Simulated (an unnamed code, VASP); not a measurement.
**One calculation of Na3TeH, two programs**

```
CELL_PARAMETERS angstrom
-0.00009 4.76521 -0.00176
-0.00065 -0.00177 4.76064
9.54542 -0.00011 -0.00118
ATOMIC_POSITIONS crystal
Na 0.00087 0.99997 0.25006
Na 0.99959 0.00002 0.75019
Na 0.49947 0.00171 0.00070
Na 0.50006 0.99957 0.49988
Na 0.99858 0.50082 0.99922
Na 0.99962 0.49948 0.50012
Te 0.50084 0.49854 0.25002
Te 0.49979 0.50047 0.75012
H 0.00018 0.00041 0.99989
H 0.00099 0.99901 0.49979
```

Change from the starting cell: cell x2, atoms moved at random (sigma 0.1 Å) and cell strained at random (1.5 %), then relaxed without symmetry.

Alike in both runs: functional PBE; k mesh 4 × 4 × 2; occupations gaussian, width 0.1 eV; no spin polarisation.

The unnamed code relaxed the structure, and its values are those at the end. VASP's run is a single point on that final structure, the one shown.

|  | VASP | unnamed code |
| --- | --- | --- |
| version | VASP 6.6.1 | unnamed code |
| potentials or method | VASP PAW PBE potentials, release 64 (Na_pv, Te, H) | scalar-relativistic, plane waves, PAW |
| plane-wave cutoff (eV) | 520 | 420 |
| valence electrons in the cell | 56 | 88 |

|  | VASP | unnamed code | unnamed code less VASP |
| --- | --- | --- | --- |
| gap on the k mesh at the Fermi level (eV) | 2.60 | 2.60 | +0.001 |
| least direct gap on the mesh (eV) | 2.60 | 2.60 | +0.001 |
| pressure (GPa) | -0.1 | -0.1 | -0.02 |
| rms of the force components (eV/Å) | 0.005 | 0.005 | 0.0000 |

VASP's potentials hold 56 valence electrons a cell and the unnamed code's 88, so a difference there can come from the potentials and not from the codes.

Spin-orbit coupling is off throughout.

Run times:

- unnamed code: 61 s of wall time on 1 thread of an Intel Xeon Platinum 8259CL (Skylake/Cascade Lake), started by `dft run input.yaml --threads 1 --pin off --max-ram 2048MiB --backend cpu --events-out ev --progress --plain --runs-dir out`.

Each run was timed once on a host shared with other jobs, which can slow it. The unnamed code's time covers its whole relaxation, of 4 steps. The unnamed code was a development build. These times show the scale of the cost.
